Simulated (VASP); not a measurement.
# W (Fd-3m) in VASP: a series of runs

Runs on W. Level: PBE. Tasks: relaxation of cell and atoms, single point.

All numbers are computed with VASP 6.6.1; they aren't measurements. Logs are shortened: lines on timing, memory, paths and dates and some standing lists are left out, and cuts for length are marked.

**1. The cell of the first run**

It takes space group Fd-3m (No. 227, cubic). Conventional cell: a = 5.445 Å, b = 5.445 Å, c = 5.445 Å, α = 90.00°, β = 90.00°, γ = 90.00°. W (site symmetry -43m) has 4 W at 2.36 Å within 3.1 Å.

This isn't the form of W at room conditions, which is bcc.

**2. Relaxation of cell and atoms, PBE**

INCAR reads:

```
SYSTEM = W
ALGO = Normal
EDIFF = 1E-7
EDIFFG = -0.005
ENCUT = 500
GGA = PE
GGA_COMPAT = .FALSE.
IBRION = 2
ISIF = 3
ISMEAR = -1
LASPH = .TRUE.
LCHARG = .FALSE.
LREAL = .FALSE.
LWAVE = .FALSE.
NELM = 120
NELMIN = 4
NSW = 60
PREC = Accurate
SIGMA = 0.1
```

KPOINTS reads:

```
k-points
0
G
  12 12 12
  0 0 0
```

POSCAR reads:

```
W
1.0
    0.0000000000      2.7225927735      2.7225927735
    2.7225927735      0.0000000000      2.7225927735
    2.7225927735      2.7225927735      0.0000000000
W
2
Direct
   -0.1250000000     -0.1250000000     -0.1250000000
    0.1250000000      0.1250000000      0.1250000000
```

Potentials or basis: VASP PAW PBE potentials, release 64 (W_sv).

The run is started by

```
$ cat potpaw_PBE.64/W_sv/POTCAR > POTCAR
$ mpirun -np 1 vasp_std > vasp.out
```

OUTCAR:

```text
SYSTEM = W
   EDIFF = 1E-7
   EDIFFG = -0.005
   ENCUT = 500
   GGA = PE
   IBRION = 2
   ISIF = 3
   ISMEAR = -1
   LASPH = .TRUE.
   LREAL = .FALSE.
   NELM = 120
   NELMIN = 4
   NSW = 60
   PREC = Accurate

 ion  position               nearest neighbor table
   1  0.875  0.875  0.875-   2 2.36   2 2.36   2 2.36   2 2.36
   2  0.125  0.125  0.125-   1 2.36   1 2.36   1 2.36   1 2.36

  LATTYP: Found a face centered cubic cell.
 ALAT       =     5.4451855470

  Lattice vectors:

 A1 = (   0.0000000000,   2.7225927735,   2.7225927735)
 A2 = (   2.7225927735,   0.0000000000,   2.7225927735)
 A3 = (   2.7225927735,   2.7225927735,   0.0000000000)

Analysis of symmetry for initial positions (statically):
=====================================================================
 Subroutine PRICEL returns:
 Original cell was already a primitive cell.

 Routine SETGRP: Setting up the symmetry group for a
 face centered cubic supercell.

 Subroutine GETGRP returns: Found 48 space group operations
 (whereof 12 operations were pure point group operations)
 out of a pool of 48 trial point group operations.

The static configuration has the point symmetry D_3d.
 The point group associated with its full space group is O_h .

Analysis of symmetry for dynamics (positions and initial velocities):
=====================================================================
 Subroutine PRICEL returns:
 Original cell was already a primitive cell.

 Routine SETGRP: Setting up the symmetry group for a
 face centered cubic supercell.

 Subroutine GETGRP returns: Found 48 space group operations
 (whereof 12 operations were pure point group operations)
 out of a pool of 48 trial point group operations.

The dynamic configuration has the point symmetry D_3d.
 The point group associated with its full space group is O_h .

 Subroutine INISYM returns: Found 48 space group operations
 (whereof 12 operations are pure point group operations),
 and found     1 'primitive' translations

----------------------------------------------------------------------------------------

                                     Primitive cell

  volume of cell :      40.3625

  direct lattice vectors                    reciprocal lattice vectors
     0.000000000  2.722592774  2.722592774    -0.183648471  0.183648471  0.183648471
     2.722592774  0.000000000  2.722592774     0.183648471 -0.183648471  0.183648471
     2.722592774  2.722592774  0.000000000     0.183648471  0.183648471 -0.183648471

  length of vectors
     3.850327625  3.850327625  3.850327625     0.318088482  0.318088482  0.318088482

  position of ions in fractional coordinates (direct lattice)
     0.875000000  0.875000000  0.875000000
     0.125000000  0.125000000  0.125000000

  ion indices of the primitive-cell ions
   primitive index   ion index
                 1           1
                 2           2

----------------------------------------------------------------------------------------

 KPOINTS: k-points

Automatic generation of k-mesh.
 Grid dimensions read from file:
 generate k-points for:   12   12   12

 Generating k-lattice:

  Cartesian coordinates                     Fractional coordinates (reciprocal lattice)
    -0.015304039  0.015304039  0.015304039     0.083333333  0.000000000  0.000000000
     0.015304039 -0.015304039  0.015304039     0.000000000  0.083333333  0.000000000
     0.015304039  0.015304039 -0.015304039     0.000000000  0.000000000  0.083333333

  Length of vectors
     0.026507374  0.026507374  0.026507374

  Shift w.r.t. Gamma in fractional coordinates (k-lattice)
     0.000000000  0.000000000  0.000000000

 Subroutine IBZKPT returns following result:
 ===========================================

 Found     72 irreducible k-points:

 Following reciprocal coordinates:
            Coordinates               Weight
  0.000000  0.000000  0.000000      1.000000
  0.083333  0.000000  0.000000      8.000000
  0.166667  0.000000  0.000000      8.000000
  0.250000  0.000000  0.000000      8.000000
  0.333333  0.000000  0.000000      8.000000
  0.416667  0.000000  0.000000      8.000000
[... 16 lines left out ...]
  0.500000  0.166667  0.000000     24.000000
 -0.416667  0.166667  0.000000     24.000000
 [... further k-points ...]
   k-points           NKPTS =     72   k-points in BZ     NKDIM =     72   number of bands    NBANDS=     18
   number of dos      NEDOS =    301   number of ions     NIONS =      2
   total plane-waves  NPLWV =  21952
   dimension x,y,z NGX =    28 NGY =   28 NGZ =   28
   dimension x,y,z NGXF=    56 NGYF=   56 NGZF=   56
   ions per type =               2
   NGX,Y,Z   is equivalent  to a cutoff of  12.09, 12.09, 12.09 a.u.
   NGXF,Y,Z  is equivalent  to a cutoff of  24.18, 24.18, 24.18 a.u.
 SYSTEM =  W
   PREC   = accura    normal or accurate (medium, high low for compatibility)
   ISTART =      0    job   : 0-new  1-cont  2-samecut
   ICHARG =      2    charge: 1-file 2-atom 10-const
   ISPIN  =      1    spin polarized calculation?
   LNONCOLLINEAR =      F non collinear calculations
   LSORBIT =      F    spin-orbit coupling
   LASPH  =      T    aspherical Exc in radial PAW
   ENCUT  =  500.0 eV  36.75 Ry    6.06 a.u.   7.02  7.02  7.02*2*pi/ulx,y,z
   NELM   =    120;   NELMIN=  4; NELMDL= -5     # of ELM steps
   EDIFF  = 0.1E-06   stopping-criterion for ELM
   LREAL  =      F    real-space projection
   EDIFFG = -.5E-02   stopping-criterion for IOM
   NSW    =     60    number of steps for IOM
   IBRION =      2    ionic relax: 0-MD 1-quasi-New 2-CG
   NFREE  =      1    steps in history (QN), initial steepest desc. (CG)
   ISIF   =      3    stress and relaxation
   ISYM   =      2    0-nonsym 1-usesym 2-fastsym
   POTIM  = 0.5000    time-step for ionic-motion
   TEBEG  =    0.0;   TEEND  =   0.0 temperature during run
   PSTRESS=    0.0 pullay stress
   NELECT =      28.0000    total number of electrons
   NUPDOWN=      -1.0000    fix difference up-down
   EMIN   =  10.00;   EMAX   =-10.00  energy-range for DOS
   EFERMI =   0.00;   METHOD = LEGACY
   ISMEAR =    -1;   SIGMA  =   0.10  broadening in eV -4-tet -1-fermi 0-gaus
   EFERMI_NEDOS =   21; number of points for ismear=-14 and -15
   IALGO  =     38    algorithm
   IMIX   =      4    mixing-type and parameters
     AMIX     =   0.40;   BMIX     =  1.00
     AMIX_MAG =   1.60;   BMIX_MAG =  1.00
  volume/ion in A,a.u.               =      20.18       136.19
  Fermi-wavevector in a.u.,A,eV,Ry     =   1.449222  2.738632 28.575547  2.100243
  Thomas-Fermi vector in A             =   2.566973
   LORBIT       =      0    0 simple, 1 ext, 2 COOP (PROOUT), +10 PAW based schemes
   GGA     = PE    functional components
   LHFCALC =     F    Hartree Fock is set to
   AEXX    =    0.0000 exact exchange contribution
   IVDW    =     0    specifies the selected vdW correction
   LEPSILON=     F    determine dielectric tensor
   LRPA    =     F    only Hartree local field effects (RPA)
 conjugate gradient relaxation of ions
 non-spin polarized calculation
  energy-cutoff  :      500.00
  volume of cell :       40.36
 maximum number of plane-waves:      1036
   NGX = 13   NGY = 13   NGZ = 13

--------------------------------------- Ionic step        1  -------------------------------------------

 number of electron      28.0000006 magnetization

 Free energy of the ion-electron system (eV)
  ---------------------------------------------------
  ext. energy  EPLUGINS =         0.00000000
  ---------------------------------------------------
  free energy    TOTEN  =       -19.69113733 eV

  energy without entropy =      -19.62123297  energy(sigma->0) =      -19.65618515

------------------------ aborting loop because EDIFF is reached ----------------------------------------

  FORCE on cell =-STRESS in cart. coord.  units (eV):
  Direction    XX          YY          ZZ          XY          YZ          ZX
  --------------------------------------------------------------------------------------
  -------------------------------------------------------------------------------------
  Total        9.6703405      9.6703405      9.6703405      0.0000000     -0.0000000      0.0000000
  in kB      383.8612646    383.8612646    383.8612646      0.0000000     -0.0000000      0.0000000
  external PRESSURE =     383.8612646 kB  Pullay stress =       0.0000000 kB
[... 21 lines left out ...]
  energy  without entropy=      -19.6212329686  energy(sigma->0) =      -19.65618515

--------------------------------------- Ionic step        2  -------------------------------------------

 number of electron      28.0000001 magnetization

 E-fermi :   1.9853     XC(G=0):  -8.8271

 val. band max:        1.9751004772   @ k =  -0.4167   0.2500   0.0000
 cond. band min:       1.9883393666   @ k =  -0.3333   0.0833   0.0000
 fundamental gap:      0.0132388894
 Fermi energy:         1.9853121319

 k-point     1 :       0.0000    0.0000    0.0000
  band No.  band energies     occupation
      1     -71.8065      2.00000
      2     -71.7541      2.00000
      3     -36.0129      2.00000
      4     -36.0129      2.00000
      5     -36.0129      2.00000
      6     -35.7610      2.00000
[... 10 lines left out ...]
     17       3.0033      0.00008
     18       4.9641      0.00000
[... 588 lines left out ...]
  energy  without entropy=      -20.5477758441  energy(sigma->0) =      -20.59420691

--------------------------------------- Ionic step        5  -------------------------------------------

 number of electron      27.9999990 magnetization

 Free energy of the ion-electron system (eV)
  ---------------------------------------------------
  ext. energy  EPLUGINS =         0.00000000
  ---------------------------------------------------
  free energy    TOTEN  =       -20.64123514 eV

  energy without entropy =      -20.54888405  energy(sigma->0) =      -20.59505960

 E-fermi :   5.1711     XC(G=0): -10.7515

 val. band max:        5.1674272855   @ k =   0.3333   0.2500   0.0000
 cond. band min:       5.1749902261   @ k =   0.4167   0.3333   0.0833
 fundamental gap:      0.0075629407
 Fermi energy:         5.1711175983

 k-point     1 :       0.0000    0.0000    0.0000
  band No.  band energies     occupation
      1     -67.9876      2.00000
      2     -67.6802      2.00000
      3     -32.5616      2.00000
      4     -32.5616      2.00000
      5     -32.5616      2.00000
      6     -31.6673      2.00000
[... 10 lines left out ...]
     17       6.7045      0.00000
     18      10.4007      0.00000
[... 512 lines left out ...]
  FREE ENERGIE OF THE ION-ELECTRON SYSTEM (eV)
  ---------------------------------------------------
  free  energy   TOTEN  =       -20.6412351411 eV

  energy  without entropy=      -20.5488840522  energy(sigma->0) =      -20.59505960

 reached required accuracy - stopping structural energy minimisation
```

Wall time 4.6 min (1 thread of Intel Xeon 8481C, shared host); peak memory 0.18 GiB.

What came out:

| Quantity | Value |
| --- | --- |
| Free energy | -20.6412 eV |
| Relaxed volume | 24.89 Å³/atom |
| Relaxed cell | a = 4.129 Å, b = 4.129 Å, c = 4.129 Å, α = 60.00°, β = 60.00°, γ = 60.00° |
| Space group after relaxing (to 0.1 Å) | Fd-3m (No. 227) |
| Pressure after relaxing | 0.0 GPa |
| Band gap on the k mesh | zero (bands 14 and 15 overlap by 0.93 eV) |

Final structure:
```yaml
crystal:
  lattice:
    - [0.00000, 2.91980, 2.91980]
    - [2.91980, 0.00000, 2.91980]
    - [2.91980, 2.91980, 0.00000]
  atoms:
    - { symbol: W, position: [0.87500, 0.87500, 0.87500] }
    - { symbol: W, position: [0.12500, 0.12500, 0.12500] }
```

Levels at points of the mesh, in eV from the Fermi level:
| k point | band 12 | band 13 | band 14 | band 15 | band 16 | band 17 |
| --- | --- | --- | --- | --- | --- | --- |
| (0.00, 0.00, 0.00) | -1.08 | -1.08 | -1.08 | 1.53 | 1.53 | 1.53 |
| (0.50, 0.00, 0.00) | -1.62 | -1.23 | -1.23 | -0.44 | 2.67 | 2.67 |
| (0.50, 0.50, 0.00) | -1.33 | -1.14 | -1.14 | 1.09 | 1.09 | 4.62 |

Caveat: the volume moved by over 15 % at a fixed basis, so the end points are rough; spin-orbit coupling is left out, which moves the levels of the heavy elements.

**3. Single point, PBE (16.11 Å³/atom)**

This run uses another cell than the first one, of 16.11 Å³/atom.

INCAR reads:

```
SYSTEM = W
PREC     = Accurate       ! precision mode
ENCUT    = 500            ! plane-wave cutoff, eV
EDIFF    = 1E-6           ! SCF threshold, eV
ISMEAR   = -1             ! smearing method
SIGMA    = 0.1            ! smearing width, eV
LREAL    = .False.        ! projectors in reciprocal space
LASPH    = .True.         ! aspherical terms in the spheres
NELM     = 120            ! most SCF steps
ALGO     = Normal         ! electronic algorithm
ISIF     = 2              ! what is computed and relaxed
LWAVE    = .False.        ! write WAVECAR
LCHARG   = .False.        ! write CHGCAR
GGA      = PE             ! functional
NBANDS   = 21             ! bands
GGA_COMPAT= .False.
```

KPOINTS reads:

```
regular mesh
0
Gamma
  12 12 12
  0 0 0
```

POSCAR reads:

```
W
1.0
    0.0000000000      2.5257876844      2.5257876844
    2.5257876844      0.0000000000      2.5257876844
    2.5257876844      2.5257876844      0.0000000000
W
2
Direct
   -0.1250000000     -0.1250000000     -0.1250000000
    0.1250000000      0.1250000000      0.1250000000
```

Potentials or basis: VASP PAW PBE potentials, release 64 (W_sv).

The run is started by

```
$ cat potpaw_PBE.64/W_sv/POTCAR > POTCAR
$ mpirun -np 1 vasp_std > vasp.out
```

It took 43 s on 1 thread of Intel Xeon 8481C, shared host; peak memory 0.18 GiB.

Results (log left out):

```
Free energy            : -15.8760 eV
Pressure               : 126.0 GPa
Band gap on the k mesh : zero (bands 14 and 15 overlap by 1.07 eV)
```

Levels at points of the mesh, in eV from the Fermi level:
| k point | band 11 | band 12 | band 13 | band 14 | band 15 | band 16 | band 17 | band 18 |
| --- | --- | --- | --- | --- | --- | --- | --- | --- |
| (0.00, 0.00, 0.00) | -4.14 | -1.80 | -1.80 | -1.80 | 2.20 | 2.20 | 2.20 | 8.29 |
| (0.50, 0.00, 0.00) | -3.71 | -3.71 | -2.58 | -2.58 | 0.44 | 4.22 | 4.22 | 6.34 |
| (0.50, 0.50, 0.00) | -2.53 | -2.53 | -0.15 | -0.15 | 0.53 | 0.53 | 6.73 | 6.73 |

Caveat: the cell stands under pressure; spin-orbit coupling is left out, which moves the levels of the heavy elements.

**4. Single point, PBE (11.16 Å³/atom)**

This run uses another cell than the first one, of 11.16 Å³/atom.

INCAR reads:

```
PREC = Accurate
ENCUT = 500
EDIFF = 1E-6
ISMEAR = -1
SIGMA = 0.1
LREAL = False
LASPH = True
NELM = 120
ALGO = Normal
ISIF = 2
LWAVE = False
LCHARG = True
GGA = PE
LELF = True
LVHAR = True
NBANDS = 21
GGA_COMPAT = False
```

KPOINTS reads:

```
Automatic mesh
0
Gamma
  12 12 12
```

POSCAR reads:

```
W
1.0
    0.0000000000      2.2344118557      2.2344118557
    2.2344118557      0.0000000000      2.2344118557
    2.2344118557      2.2344118557      0.0000000000
W
2
Direct
   -0.1250000000     -0.1250000000     -0.1250000000
    0.1250000000      0.1250000000      0.1250000000
```

The run is started by

```
$ cat potpaw_PBE.64/W_sv/POTCAR > POTCAR
$ mpirun -np 1 vasp_std > vasp.out
```

Run time: 30 s. Hardware: 1 thread of Intel Xeon (Emerald Rapids), shared host; peak memory 0.15 GiB.

Results (log left out):

```
Free energy            : 0.7676 eV
Pressure               : 500.4 GPa
Band gap on the k mesh : zero (bands 14 and 15 overlap by 1.74 eV)
```

Levels at points of the mesh, in eV from the Fermi level:
| k point | band 10 | band 11 | band 12 | band 13 | band 14 | band 15 | band 16 | band 17 | band 18 | band 19 |
| --- | --- | --- | --- | --- | --- | --- | --- | --- | --- | --- |
| (0.00, 0.00, 0.00) | -7.63 | -7.63 | -2.94 | -2.94 | -2.94 | 3.37 | 3.37 | 3.37 | 11.62 | 11.62 |
| (0.50, 0.00, 0.00) | -6.73 | -6.73 | -5.05 | -4.86 | -4.86 | 1.86 | 6.28 | 6.28 | 7.80 | 8.78 |
| (0.50, 0.50, 0.00) | -9.35 | -4.83 | -4.83 | -0.96 | -0.96 | 2.23 | 2.23 | 8.74 | 8.74 | 9.34 |

Caveat: atoms lie so close that the PAW spheres overlap strongly, which falsifies energies and pressures; the cell stands under pressure; spin-orbit coupling is left out, which moves the levels of the heavy elements.

**5. Summary**

```tsv
task	cell	gap on the mesh (eV)	pressure (GPa)
relaxation of cell and atoms	relaxed from a = 3.850 Å, angles 60.0°, 2 atoms	none	0.0
single point	a = 3.572 Å, angles 60.0°, 2 atoms	none	126.0
single point	a = 3.160 Å, angles 60.0°, 2 atoms	none	500.4
```

Alike in all rows: level PBE; potentials or basis VASP PAW PBE potentials, release 64 (W_sv); no spin polarisation; k mesh 12 × 12 × 12; cutoff (eV) 500; smearing fermi-dirac 0.1 eV.

Caveats: spin-orbit coupling is left out, which moves the levels of the heavy elements; the cell stands under pressure (at least some runs); the volume moved by over 15 % at a fixed basis, so the end points are rough (at least some runs); atoms lie so close that the PAW spheres overlap strongly, which falsifies energies and pressures (at least some runs).

Total energies depend on the potentials used, so only differences within one code and one set of settings carry meaning.
